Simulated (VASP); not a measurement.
# AlCo (I4mm) in VASP: single point with PBE

Aim: the single point of AlCo with PBE.

Everything below comes from runs of VASP 6.6.1. Logs are shortened: lines on timing, memory, paths and dates and some standing lists are left out, and cuts for length are marked.

## 1. The cell of the first run

It takes space group I4mm (No. 107, tetragonal). Conventional cell: a = 3.698 Å, b = 3.698 Å, c = 11.709 Å, α = 90.00°, β = 90.00°, γ = 90.00°. Al (site symmetry 2mm) has 6 Co at 2.35 to 2.65 Å and 6 Al at 2.62 to 2.83 Å within 3.1 Å. Al (site symmetry 4mm) has 5 Co at 2.27 to 2.67 Å and 4 Al at 2.83 Å within 3.0 Å. Within 3.1 Å of Co (site symmetry 4mm) lie 5 Al at 2.27 to 2.35 Å and 5 Co at 2.65 to 3.05 Å. Within 3.2 Å of Co (site symmetry 4mm) lie 5 Co at 2.34 to 2.65 Å and 8 Al at 2.65 to 3.18 Å. Within 3.1 Å of Co (site symmetry 4mm) lie 2 Co at 2.34 to 3.05 Å and 8 Al at 2.45 to 2.67 Å.

The cell was generated, and may not be a known phase.

## 2. Single point, PBE, collinear spin, ferrimagnetic start

Input file INCAR:

```
PREC = Accurate
ENCUT = 520
EDIFF = 1E-7
ISMEAR = 0
SIGMA = 0.1
LREAL = F
LASPH = T
NELM = 150
ALGO = Normal
ISIF = 2
LWAVE = F
LCHARG = F
ISPIN = 2
MAGMOM = 0 0 0 3 -3 -3
LORBIT = 11
LMAXMIX = 4
GGA = PE
NBANDS = 31
```

Input file KPOINTS:

```
Automatic mesh
0
Gamma
  6 6 6
```

Input file POSCAR:

```
AlCo
1.0
   -1.8491218261      1.8491218261      5.8544763502
    1.8491218261     -1.8491218261      5.8544763502
    1.8491218261      1.8491218261     -5.8544763502
Al Co
3 3
Direct
    0.4108352342     -0.0891647658      0.5000000000
   -0.0891647658      0.4108352342      0.5000000000
    0.5939350875      0.5939350875      0.0000000000
    0.7875942966      0.7875942966      0.0000000000
    0.2485216181      0.2485216181      0.0000000000
    0.0482785293      0.0482785293      0.0000000000
```

Potentials or basis: VASP PAW PBE potentials, release 64 (Al, Co).

Command:

```sh
$ cat potpaw_PBE.64/Al/POTCAR potpaw_PBE.64/Co/POTCAR > POTCAR
$ mpirun -np 1 vasp_std > vasp.out
```

OUTCAR:

```text
PREC = Accurate
   ENCUT = 520
   EDIFF = 1E-7
   ISMEAR = 0
   LREAL = F
   LASPH = T
   NELM = 150
   ISIF = 2
   ISPIN = 2
   LORBIT = 11
   GGA = PE

 ion  position               nearest neighbor table
   1  0.411  0.911  0.500-   4 2.35   4 2.35   6 2.45   6 2.45   2 2.62   2 2.62   2 2.62   2 2.62
                             5 2.65   5 2.65   3 2.83   3 2.83
   2  0.911  0.411  0.500-   4 2.35   4 2.35   6 2.45   6 2.45   1 2.62   1 2.62   1 2.62   1 2.62
                             5 2.65   5 2.65   3 2.83   3 2.83
   3  0.594  0.594  0.000-   4 2.27   6 2.67   6 2.67   6 2.67   6 2.67   1 2.83   1 2.83   2 2.83
                             2 2.83   5 3.18   5 3.18   5 3.18   5 3.18
   4  0.788  0.788  0.000-   3 2.27   2 2.35   1 2.35   1 2.35   2 2.35   5 2.65   5 2.65   5 2.65
                             5 2.65   6 3.05
   5  0.249  0.249  0.000-   6 2.34   1 2.65   2 2.65   1 2.65   2 2.65   4 2.65   4 2.65   4 2.65
                             4 2.65   3 3.18   3 3.18   3 3.18   3 3.18
   6  0.048  0.048  0.000-   5 2.34   2 2.45   1 2.45   2 2.45   1 2.45   3 2.67   3 2.67   3 2.67
                             3 2.67   4 3.05

  LATTYP: Found a body centered tetragonal cell.
 ALAT       =     3.6982436522
 C/A-ratio  =     3.1660847152

  Lattice vectors:

 A1 = (  -1.8491218261,   1.8491218261,   5.8544763502)
 A2 = (   1.8491218261,  -1.8491218261,   5.8544763502)
 A3 = (   1.8491218261,   1.8491218261,  -5.8544763502)

Analysis of symmetry for initial positions (statically):
=====================================================================
 Subroutine PRICEL returns:
 Original cell was already a primitive cell.

 Routine SETGRP: Setting up the symmetry group for a
 body centered tetragonal supercell.

 Subroutine GETGRP returns: Found  8 space group operations
 (whereof  8 operations were pure point group operations)
 out of a pool of 16 trial point group operations.

The static configuration has the point symmetry C_4v.

Analysis of symmetry for dynamics (positions and initial velocities):
=====================================================================
 Subroutine PRICEL returns:
 Original cell was already a primitive cell.

 Routine SETGRP: Setting up the symmetry group for a
 body centered tetragonal supercell.

 Subroutine GETGRP returns: Found  8 space group operations
 (whereof  8 operations were pure point group operations)
 out of a pool of 16 trial point group operations.

The dynamic configuration has the point symmetry C_4v.

Analysis of structural, dynamic, and magnetic symmetry:
=====================================================================
 Subroutine PRICEL returns:
 Original cell was already a primitive cell.

[... 157 lines left out ...]
  ext. energy  EPLUGINS =         0.00000000
  ---------------------------------------------------
  free energy    TOTEN  =       -32.51812591 eV

  energy without entropy =      -32.47698370  energy(sigma->0) =      -32.49755480

 E-fermi :   8.6420     XC(G=0): -11.5129

 val. band max:        8.6409547206   @ k =  -0.3333   0.5000   0.1667
 cond. band min:       8.6430043587   @ k =   0.5000   0.5000   0.3333
 fundamental gap:      0.0020496381
 Fermi energy:         8.6419815278

 spin component 1

 k-point     1 :       0.0000    0.0000    0.0000
  band No.  band energies     occupation
      1      -1.8736      1.00000
      2       2.5910      1.00000
      3       3.5583      1.00000
      4       5.7630      1.00000
      5       5.9827      1.00000
      6       5.9827      1.00000
[... 781 lines left out ...]
     29      16.8921      0.00000
     30      17.1430      0.00000

 [... further k-points ...]

 spin component 2

 k-point     1 :       0.0000    0.0000    0.0000
  band No.  band energies     occupation
      1      -1.8463      1.00000
      2       2.6210      1.00000
      3       3.5352      1.00000
      4       5.1469      1.00000
      5       5.7758      1.00000
      6       5.7758      1.00000
[... 781 lines left out ...]
     29      16.8521      0.00000
     30      17.0780      0.00000

 [... further k-points ...]

 [bands above 30 left out]

------------------------ aborting loop because EDIFF is reached ----------------------------------------

  FORCE on cell =-STRESS in cart. coord.  units (eV):
  Direction    XX          YY          ZZ          XY          YZ          ZX
  --------------------------------------------------------------------------------------
  -------------------------------------------------------------------------------------
  Total       -0.0231626     -0.0231626     -0.0940128      0.0000000     -0.0000000      0.0000000
  in kB       -0.4634664     -0.4634664     -1.8811290      0.0000000     -0.0000000      0.0000000
  external PRESSURE =      -0.9360206 kB  Pullay stress =       0.0000000 kB

 VOLUME and BASIS-vectors are now :
 -----------------------------------------------------------------------------
  energy-cutoff  :      520.00
  volume of cell :       80.07
      direct lattice vectors                 reciprocal lattice vectors
    -1.849121826  1.849121826  5.854476350     0.000000000  0.270398625  0.085404735
     1.849121826 -1.849121826  5.854476350     0.270398625  0.000000000  0.085404735
     1.849121826  1.849121826 -5.854476350     0.270398625  0.270398625  0.000000000

 POSITION                                       TOTAL-FORCE (eV/Angst)
 -----------------------------------------------------------------------------------
      1.84912      0.00000      4.81045         0.000000     -0.000000     -0.021916
      0.00000      1.84912      4.81045        -0.000000      0.000000     -0.021916
      0.00000      0.00000      6.95436         0.000000      0.000000      0.016560
      0.00000      0.00000      9.22190        -0.000000     -0.000000     -0.003827
      0.00000      0.00000      2.90993        -0.000000     -0.000000      0.018973
      0.00000      0.00000      0.56529         0.000000      0.000000      0.012127
 -----------------------------------------------------------------------------------
    total drift:                                0.000002      0.000002     -0.000375

  FREE ENERGIE OF THE ION-ELECTRON SYSTEM (eV)
  ---------------------------------------------------
  free  energy   TOTEN  =       -32.5181259110 eV

  energy  without entropy=      -32.4769836972  energy(sigma->0) =      -32.49755480

 total charge

# of ion       s       p       d       tot
------------------------------------------
    1        0.417   0.446   0.000   0.863
    2        0.417   0.446   0.000   0.863
    3        0.418   0.350   0.000   0.768
    4        0.469   0.468   7.534   8.471
    5        0.416   0.357   7.268   8.041
    6        0.462   0.414   7.483   8.359
--------------------------------------------------
tot          2.599   2.481  22.285  27.365

 magnetization (x)

# of ion       s       p       d       tot
------------------------------------------
    1        0.002   0.008   0.000   0.010
    2        0.002   0.008   0.000   0.010
    3       -0.000   0.007   0.000   0.007
    4        0.007   0.014  -0.273  -0.252
    5       -0.007  -0.004  -1.184  -1.196
    6        0.008   0.010  -0.026  -0.009
--------------------------------------------------
tot          0.011   0.042  -1.484  -1.431
```

OSZICAR:

```text
N       E                     dE             d eps       ncg     rms          rms(c)
DAV:   1     0.196390794400E+03    0.19639E+03   -0.13679E+04  3720   0.120E+03
DAV:   2    -0.254212676184E+02   -0.22181E+03   -0.20689E+03  3748   0.267E+02
[... 17 lines left out ...]
DAV:  20    -0.325181552096E+02    0.62107E-04   -0.71765E-05  5946   0.112E-01    0.134E-01
DAV:  21    -0.325181303749E+02    0.24835E-04   -0.86401E-05  5966   0.136E-01    0.577E-02
DAV:  22    -0.325181247328E+02    0.56420E-05   -0.28655E-05  5910   0.637E-02    0.109E-02
DAV:  23    -0.325181254539E+02   -0.72101E-06   -0.31020E-06  5549   0.217E-02    0.443E-03
DAV:  24    -0.325181258595E+02   -0.40564E-06   -0.91003E-07  5039   0.138E-02    0.341E-03
DAV:  25    -0.325181259110E+02   -0.51506E-07   -0.37008E-07  3127   0.962E-03
   1 F= -.32518126E+02 E0= -.32497555E+02  d E =-.411422E-01  mag=    -1.3394
```

stdout:

```text
POSCAR found type information on POSCAR AlCo
 POSCAR found :  2 types and       6 ions
 scaLAPACK will be used
 LDA part: xc-table for (Slater+PW92), standard interpolation
 POSCAR, INCAR and KPOINTS ok, starting setup
 FFT: planning ... GRIDC
 FFT: planning ... GRID_SOFT
 FFT: planning ... GRID
 WAVECAR not read
 entering main loop
```

It took 9.4 min on 1 thread of Intel Xeon Platinum 8375C at 2.90GHz (Ice Lake), shared host; peak memory 0.46 GiB.

Results:

- Free energy: -32.5181 eV
- Pressure: -0.1 GPa
- Largest force: 0.022 eV/Å
- Net moment: -1.34 μB per cell
- Site moments: Al +0.01; Co -0.25, -1.20, -0.01 μB
- Valence electrons inside the program's atomic spheres: Al 0.86, 0.77 (each value once); Co 8.47, 8.04, 8.36

Forces in eV/Å, atoms in the order of the input:
```
Al   0.000  0.000 -0.022
Al   0.000  0.000 -0.022
Al   0.000  0.000  0.017
Co   0.000  0.000 -0.004
Co   0.000  0.000  0.019
Co   0.000  0.000  0.012
```

Stress tensor (GPa, compression positive):
```
-0.05  0.00  0.00
 0.00 -0.05  0.00
 0.00  0.00 -0.19
```

Levels at points of the mesh, in eV from the Fermi level:
Spin up:
```csv
k point,band 15,band 16,band 17,band 18,band 19,band 20
"(0.00, 0.00, 0.00)",-0.39,-0.26,0.37,0.65,1.49,1.49
"(0.50, 0.00, 0.00)",-0.76,-0.54,-0.14,-0.06,0.05,0.81
"(0.50, 0.50, 0.00)",-0.70,-0.66,-0.61,-0.32,-0.02,0.49
"(0.50, 0.50, 0.50)",-0.44,-0.03,-0.03,0.35,0.66,0.69
```
Spin down:
```csv
k point,band 16,band 17,band 18,band 19,band 20,band 21,band 22,band 23
"(0.00, 0.00, 0.00)",-0.77,-0.51,-0.03,1.33,1.33,2.29,2.29,2.31
"(0.50, 0.00, 0.00)",-0.90,-0.80,-0.78,-0.53,0.73,2.01,3.19,3.45
"(0.50, 0.50, 0.00)",-0.96,-0.86,-0.78,-0.42,-0.04,0.44,0.88,1.17
"(0.50, 0.50, 0.50)",-0.79,-0.03,-0.03,-0.02,0.63,2.53,2.90,4.47
```
